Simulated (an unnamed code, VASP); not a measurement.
## One calculation of Au, two programs

File INCAR:

```
PREC     = Accurate       # precision mode
ENCUT    = 500            # plane-wave cutoff, eV
EDIFF    = 1E-7           # SCF threshold, eV
ISMEAR   = -1             # smearing method
SIGMA    = 0.15           # smearing width, eV
LREAL    = False          # projectors in reciprocal space
LASPH    = True           # aspherical terms in the spheres
NELM     = 120            # most SCF steps
ALGO     = Normal         # electronic algorithm
ISIF     = 3              # what is computed and relaxed
LWAVE    = False          # write WAVECAR
LCHARG   = False          # write CHGCAR
GGA      = PS             # functional
IBRION   = 2              # ionic algorithm
NSW      = 80             # ionic steps
EDIFFG   = -0.001         # ionic threshold
GGA_COMPAT= False        
NELMIN   = 4
```

The input KPOINTS:

```
Automatic mesh
0
Gamma
  18 18 10
```

The input POSCAR:

```
Au
1.0
    1.4183127398     -2.4571514071      0.0000000000
    1.4183127398      2.4571514071      0.0000000000
    0.0000000000      0.0000000000      4.7619669876
Au
2
Direct
    0.6665992179      0.3334007821      0.2500000000
    0.3334007821      0.6665992179      0.7500000000
```

Input for the unnamed code:

```yaml
crystal:
  lattice:
    - [1.4183127398, -2.4571514071, 0.0]
    - [1.4183127398, 2.4571514071, 0.0]
    - [0.0, 0.0, 4.7619669876]
  atoms:
    - { symbol: Au, position: [0.6665992179, 0.3334007821, 0.25] }
    - { symbol: Au, position: [0.3334007821, 0.6665992179, 0.75] }
basis:
  ecutwfc: 420
kpoints:
  mp_grid: { grid: [18, 18, 10] }
hamiltonian:
  xc: pbesol
scf:
  occupations: { method: fermi_dirac, width: 0.15 }
output:
  forces: true
  stress: true
  eigenvalues: true
relax:
  adjacent_minimum: "off"
  f_tol: 0.001
  max_steps: 60
  cell: { stress_tol: 0.01 }
```

Alike in both runs: task relaxation of cell and atoms; functional PBEsol; k mesh 18 × 18 × 10; occupations fermi-dirac, width 0.15 eV; no spin polarisation.

```csv
,VASP,unnamed code
version,VASP 6.6.1,unnamed code
potentials or method,"VASP PAW PBE potentials, release 64 (Au)","scalar-relativistic, plane waves, PAW"
plane-wave cutoff (eV),500,420
valence electrons in the cell,22,38
```

|  | VASP | unnamed code | unnamed code less VASP |
| --- | --- | --- | --- |
| gap on the k mesh at the Fermi level, each at its own relaxed structure (eV) | none | none | - |
| relaxed volume (Å³/atom) | 17.01 | 17.04 | +0.028 |
| relaxed length of the cell vector where the two differ most in proportion (Å) | 4.795 | 4.799 | +0.0040 |

VASP's potentials were made for PBE, not for PBEsol. A gap of «none» marks a metal or a gap that the smearing closes. VASP's potentials hold 22 valence electrons a cell and the unnamed code's 38, so a difference there can come from the potentials and not from the codes.

Neither program's run includes spin-orbit coupling.

How long it took:

|  | unnamed code | VASP |
| --- | --- | --- |
| wall time | 61 s | not given |
| run on | 1 thread | 1 core |
| processor | Intel Xeon 6975P-C (Granite Rapids) | virtual AMD Turin |
| launch command | `dft run input.yaml --threads 1 --pin off --max-ram 3072MiB --backend cpu --events-out ev --progress --plain --runs-dir out` | `mpirun -np 1 vasp_std > vasp.out` |

Each run was timed once on a host shared with other jobs, which can slow it. The unnamed code's time covers its whole relaxation, of 7 steps. The unnamed code was a development build.
